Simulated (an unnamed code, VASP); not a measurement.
# CS2 in VASP and in the unnamed code

INCAR

```
  PREC = Accurate
  ENCUT = 520
  EDIFF = 1E-7
  ISMEAR = -1
  SIGMA = 0.05
  LREAL = False
  LASPH = True
  NELM = 100
  ALGO = Normal
  ISIF = 2
  LWAVE = False
  LCHARG = False
  GGA = PS
  NBANDS = 25
```

Contents of KPOINTS:

```
Automatic mesh
0
Gamma
  5 5 3
```

The input POSCAR:

```
CS2
1.0
    3.6457880000     -2.9943140000      0.0000000000
    3.6457880000      2.9943140000      0.0000000000
    0.0000000000      0.0000000000     10.2453072800
S C
4 2
Direct
    0.1815210000      0.8184790000      0.8868670000
    0.3184790000      0.6815210000      0.3868670000
    0.6815210000      0.3184790000      0.6131330000
    0.8184790000      0.1815210000      0.1131330000
    0.5000000000      0.5000000000      0.5000000000
    0.0000000000      0.0000000000      0.0000000000
```

input.yaml

```yaml
crystal:
  lattice:
    - [3.645788, -2.994314, 0.0]
    - [3.645788, 2.994314, 0.0]
    - [0.0, 0.0, 10.24530728]
  atoms:
    - { symbol: S, position: [0.181521, 0.818479, 0.886867] }
    - { symbol: S, position: [0.318479, 0.681521, 0.386867] }
    - { symbol: S, position: [0.681521, 0.318479, 0.613133] }
    - { symbol: S, position: [0.818479, 0.181521, 0.113133] }
    - { symbol: C, position: [0.5, 0.5, 0.5] }
    - { symbol: C, position: [0.0, 0.0, 0.0] }
hamiltonian:
  xc: pbesol
  pseudopotentials: { kind: paw }
kpoints:
  mp_grid: { grid: [5, 5, 3] }
scf:
  occupations: { method: fermi_dirac, width: 0.05 }
output:
  forces: true
  stress: true
  eigenvalues: true
```

Alike in both runs: task single point; functional PBEsol; k mesh 5 × 5 × 3; occupations fermi-dirac, width 0.05 eV; no spin polarisation.

|  | VASP | unnamed code |
| --- | --- | --- |
| version | VASP 6.6.1 | unnamed code |
| potentials or method | VASP PAW PBE potentials, release 64 (S, C) | unnamed-code PAW |
| plane-wave cutoff (eV) | 520 | 420 |
| valence electrons in the cell | 32 | 32 |

The unnamed code gave:

- gap on the k mesh at the Fermi level (eV): 3.39
- least direct gap on the mesh (eV): 3.39
- pressure (GPa): -2.4
- traceless stress, the component that is largest in VASP (GPa): 2.24
- rms of the force components (eV/Å): 0.692

Q: What did VASP give for the same quantities?

A: gap on the k mesh at the Fermi level (eV): 3.41; least direct gap on the mesh (eV): 3.41; pressure (GPa): -2.7; traceless stress, the component that is largest in VASP (GPa): 2.51; rms of the force components (eV/Å): 0.775.

VASP's potentials were made for PBE, not for PBEsol. Atom by atom the forces differ by 0.083 eV/Å (rms over components). The functional is the same, so the differences come from potentials, cutoffs and numerics.

Noted on the unnamed code's run: odd divisions of the mesh miss points on the zone boundary, where band edges often lie, so the gap on the mesh can be too wide.

Time and hardware:

- unnamed code: 3.4 s of wall time on 1 thread of an Intel Xeon at 2.3 GHz, started by `dft run input.yaml --threads 1 --pin off --max-ram 3584MiB --backend cpu --events-out ev --progress --plain --runs-dir out`.

Each time is that of a single run on a host shared with other jobs, which can slow it. A run may also have computed things that aren't shown. The unnamed code was a development build. These times show the scale of the cost.
